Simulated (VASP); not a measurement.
# KC2 in VASP: a series of runs, part 2 of 2

VASP 6.6.1. Earlier steps stand in the parts before.

## Step 3: Relaxation of cell and atoms, PBE

This run uses another cell than the first one, of 18.18 Å³/atom, 0.775 times its volume.

INCAR

```
  ALGO = Normal
  EDIFF = 1E-6
  EDIFFG = -0.04
  ENCUT = 600
  GGA = PE
  IBRION = 2
  ISIF = 3
  ISMEAR = 0
  LASPH = True
  LCHARG = False
  LREAL = False
  LWAVE = False
  NELM = 80
  NSW = 90
  PREC = Accurate
  SIGMA = 0.1
```

KPOINTS

```
k-points
0
Gamma
  6 6 6
```

POSCAR

```
KC2
1.0
   -2.0257601818      2.0257601818      3.3224550025
    2.0257601818     -2.0257601818      3.3224550025
    2.0257601818      2.0257601818     -3.3224550025
K C
1 2
Direct
    0.0000000000      0.0000000000      0.0000000000
    0.5930000000      0.5930000000      0.0000000000
    0.4070000000      0.4070000000      0.0000000000
```

Potentials or basis: VASP PAW PBE potentials, release 64 (K_sv, C).

The run is started by

```sh
cat potpaw_PBE.64/K_sv/POTCAR potpaw_PBE.64/C/POTCAR > POTCAR
mpirun -np 1 vasp_std > vasp.out
```

OUTCAR:

```text
EDIFF = 1E-6
   EDIFFG = -0.04
   ENCUT = 600
   GGA = PE
   IBRION = 2
   ISIF = 3
   ISMEAR = 0
   LASPH = True
   LREAL = False
   NELM = 80
   NSW = 90
   PREC = Accurate

 ion  position               nearest neighbor table
   1  0.000  0.000  0.000-   2 2.70   3 2.70   2 2.93   3 2.93   2 2.93   2 2.93   2 2.93   3 2.93
                             3 2.93   3 2.93
   2  0.593  0.593  0.000-   3 1.24   1 2.70   1 2.93   1 2.93   1 2.93   1 2.93
   3  0.407  0.407  0.000-   2 1.24   1 2.70   1 2.93   1 2.93   1 2.93   1 2.93

  LATTYP: Found a body centered tetragonal cell.
 ALAT       =     4.0515203636
 C/A-ratio  =     1.6401028277

  Lattice vectors:

 A1 = (  -2.0257601818,   2.0257601818,   3.3224550025)
 A2 = (   2.0257601818,  -2.0257601818,   3.3224550025)
 A3 = (   2.0257601818,   2.0257601818,  -3.3224550025)

Analysis of symmetry for initial positions (statically):
[... 491 lines left out ...]
      1     -29.9410      2.00000
      2     -14.0889      2.00000
      3     -13.4364      2.00000
      4     -13.3998      2.00000
      5     -13.3998      2.00000
      6      -4.5247      2.00000
      7      -3.3142      2.00000
      8      -2.5204      1.98859
      9      -2.5204      1.98859
     10       3.1862      0.00000
     11       3.1862      0.00000
     12       4.7547      0.00000
[... 331 lines left out ...]
 k-point    24 :      -0.1667   -0.3333    0.1667
  band No.  band energies     occupation
      1     -29.9377      2.00000
      2     -14.1656      2.00000
      3     -13.4574      2.00000
      4     -13.4064      2.00000
      5     -13.3148      2.00000
      6      -5.1291      2.00000
      7      -2.8199      2.00000
      8      -2.6873      2.00000
      9      -2.3522      1.12080
     10       3.8288      0.00000
     11       4.0857      0.00000
     12       5.1287      0.00000

 [... further k-points ...]
[... 5 lines left out ...]
  --------------------------------------------------------------------------------------
  -------------------------------------------------------------------------------------
  Total       -0.0979625     -0.0979625      0.0320500      0.0000000     -0.0000000      0.0000000
  in kB       -2.2060267     -2.2060267      0.7217375      0.0000000     -0.0000000      0.0000000
  external PRESSURE =      -1.2301053 kB  Pullay stress =       0.0000000 kB
[... 18 lines left out ...]
  FREE ENERGIE OF THE ION-ELECTRON SYSTEM (eV)
  ---------------------------------------------------
  free  energy   TOTEN  =       -15.4364273235 eV

  energy  without entropy=      -15.4078094072  energy(sigma->0) =      -15.42211837

 reached required accuracy - stopping structural energy minimisation
```

It took 1.9 min on 1 thread of Intel Xeon Platinum 8488C (Sapphire Rapids), shared host; peak memory 0.22 GiB.

Results:

| Item | Value |
| --- | --- |
| Free energy | -15.4364 eV |
| Relaxed volume | 23.72 Å³/atom |
| Relaxed cell | a = 4.810 Å, b = 4.810 Å, c = 4.810 Å, α = 125.49°, β = 125.49°, γ = 80.73° |
| Space group after relaxing (to 0.05 Å) | I4/mmm (No. 139) |
| Energy gained by relaxing | 100.3 meV/atom |
| Ionic steps | 9 |
| Pressure after relaxing | -0.1 GPa |
| Largest force after relaxing | 0.024 eV/Å |

Forces on the atoms (eV/Å):
```
K    0.000  0.000  0.000
C    0.000  0.000 -0.024
C    0.000  0.000  0.024
```

Stress tensor (GPa, compression positive):
```
-0.22  0.00  0.00
 0.00 -0.22  0.00
 0.00  0.00  0.07
```

Step by step:
```
step  energy change (eV)  largest force (eV/Å)  pressure (GPa)  volume (Å³)
   1              0.0000                1.5188            8.83        54.54
   2              0.9278                7.8476           -6.78        62.80
   3             -0.0404                2.0883            3.77        55.87
   4             -0.0438                1.6190            4.48        55.62
   5             -0.2439                1.2839            0.85        63.30
   6             -0.2951                0.8895           -0.96        71.43
   7              0.0811                9.0543            8.14        69.29
   8             -0.3008                0.0806           -0.18        71.16
   9             -0.3008                0.0241           -0.12        71.15
```

Final structure:
```yaml
crystal:
  lattice:
    - [-2.20296, 2.20296, 3.66510]
    - [2.20296, -2.20296, 3.66510]
    - [2.20296, 2.20296, -3.66510]
  atoms:
    - { symbol: K, position: [0.00000, 0.00000, 0.00000] }
    - { symbol: C, position: [0.58616, 0.58616, 0.00000] }
    - { symbol: C, position: [0.41384, 0.41384, 0.00000] }
```

Levels at points of the mesh, in eV from the Fermi level:
```
           k point  band 6  band 7  band 8  band 9  band 10  band 11  band 12
(0.00, 0.00, 0.00)   -2.18   -0.97   -0.18   -0.18     5.53     5.53     7.10
(0.50, 0.00, 0.00)   -2.75   -0.87   -0.46   -0.02     5.81     6.66     8.17
(0.50, 0.50, 0.00)   -2.45   -0.83   -0.40   -0.11     4.20     7.03     9.37
(0.50, 0.50, 0.50)   -2.96   -0.41   -0.41    0.33     6.79     7.29     7.41
```

Caveat: the k points lie up to 0.34 Å⁻¹ apart in the final cell; the volume moved by over 15 % at a fixed basis, so the end points are rough.

## Step 4: Single point, PBE

INCAR

```
PREC     = Accurate       # precision mode
ENCUT    = 520            # plane-wave cutoff, eV
EDIFF    = 1E-6           # SCF threshold, eV
ISMEAR   = 0              # smearing method
SIGMA    = 0.1            # smearing width, eV
LREAL    = F              # projectors in reciprocal space
LASPH    = T              # aspherical terms in the spheres
NELM     = 100            # most SCF steps
ALGO     = Normal         # electronic algorithm
ISIF     = 2              # what is computed and relaxed
LWAVE    = F              # write WAVECAR
LCHARG   = F              # write CHGCAR
GGA      = PE             # functional
NBANDS   = 26             # bands
```

KPOINTS

```
regular mesh
0
Gamma
  4 4 4
```

POSCAR

```
KC2
1.0
    3.6499564262     -3.1016974139      0.0000000000
    3.6499564262      3.1016974139      0.0000000000
    0.0000000000      0.0000000000      6.1986177275
K C
2 4
Direct
    0.7499283296      0.2500716704      0.2500000000
    0.2500716704      0.7499283296      0.7500000000
    0.1635217407      0.6636723998      0.2500000000
    0.3363276002      0.8364782593      0.2500000000
    0.8364782593      0.3363276002      0.7500000000
    0.6636723998      0.1635217407      0.7500000000
```

The run is started by

```sh
cat potpaw_PBE.64/K_sv/POTCAR potpaw_PBE.64/C/POTCAR > POTCAR
mpirun -np 1 vasp_std > vasp.out
```

It took 49 s on 1 thread of Intel Xeon Platinum 8488C (Sapphire Rapids), shared host; peak memory 0.26 GiB.

It converged, with:

| Property | Result |
| --- | --- |
| Free energy | -30.8803 eV |
| Pressure | 0.2 GPa |
| Largest force | 0.078 eV/Å |
| Band gap on the k mesh | zero (band 17 reaches -2.14 eV, above the bottom of band 18 at -2.52 eV) |

Forces in eV/Å, atoms in the order of the input:
```
K    0.000  0.000  0.000
K    0.000  0.000  0.000
C   -0.078  0.000  0.000
C    0.078  0.000  0.000
C    0.078  0.000  0.000
C   -0.078  0.000  0.000
```

Stress tensor (GPa, compression positive):
```
 0.59  0.00  0.00
 0.00 -0.02  0.00
 0.00  0.00  0.00
```

Levels at points of the mesh, in eV from the Fermi level:
| k point | band 13 | band 14 | band 15 | band 16 | band 17 | band 18 | band 19 | band 20 | band 21 | band 22 |
| --- | --- | --- | --- | --- | --- | --- | --- | --- | --- | --- |
| (0.00, 0.00, 0.00) | -0.99 | -0.84 | -0.41 | -0.18 | -0.18 | -0.12 | 4.17 | 5.52 | 5.53 | 7.05 |
| (0.50, 0.00, 0.00) | -0.69 | -0.69 | -0.50 | -0.50 | 0.03 | 0.03 | 5.77 | 5.77 | 6.17 | 6.17 |
| (0.50, 0.50, 0.00) | -0.84 | -0.42 | -0.42 | -0.41 | -0.12 | 0.34 | 4.17 | 6.79 | 7.05 | 7.31 |
| (0.00, 0.00, 0.50) | -1.06 | -1.06 | -0.31 | -0.31 | -0.22 | -0.22 | 4.75 | 4.75 | 6.50 | 6.50 |
| (0.50, 0.00, 0.50) | -0.88 | -0.88 | -0.48 | -0.48 | -0.02 | -0.02 | 5.82 | 5.82 | 6.68 | 6.68 |
| (0.50, 0.50, 0.50) | -0.68 | -0.68 | -0.66 | -0.66 | 0.16 | 0.16 | 5.62 | 5.62 | 7.19 | 7.19 |

## Step 5: Summary

```csv
task,cell,k mesh,cutoff (eV),gap on the mesh (eV),pressure (GPa),largest force (eV/Å)
single point,"a = 4.807 Å, angles 125.9, 125.9, 80.1°, 3 atoms",6 × 6 × 6,520,none,0.2,0.11
relaxation of cell and atoms,"relaxed from a = 4.387 Å, angles 125.0, 125.0, 81.5°, 3 atoms",6 × 6 × 6,600,none,-0.1,0.02
single point,"a = 4.790, b = 4.790, c = 6.199 Å, angles 90.0, 90.0, 80.7°, 6 atoms",4 × 4 × 4,520,none,0.2,0.08
```

Alike in all rows: level PBE; potentials or basis VASP PAW PBE potentials, release 64 (K_sv, C); no spin polarisation; smearing gaussian 0.1 eV.

Caveats: some runs use coarse meshes; the volume moved by over 15 % at a fixed basis, so the end points are rough (some runs).

Absolute energies hang on the potentials; compare differences alone.
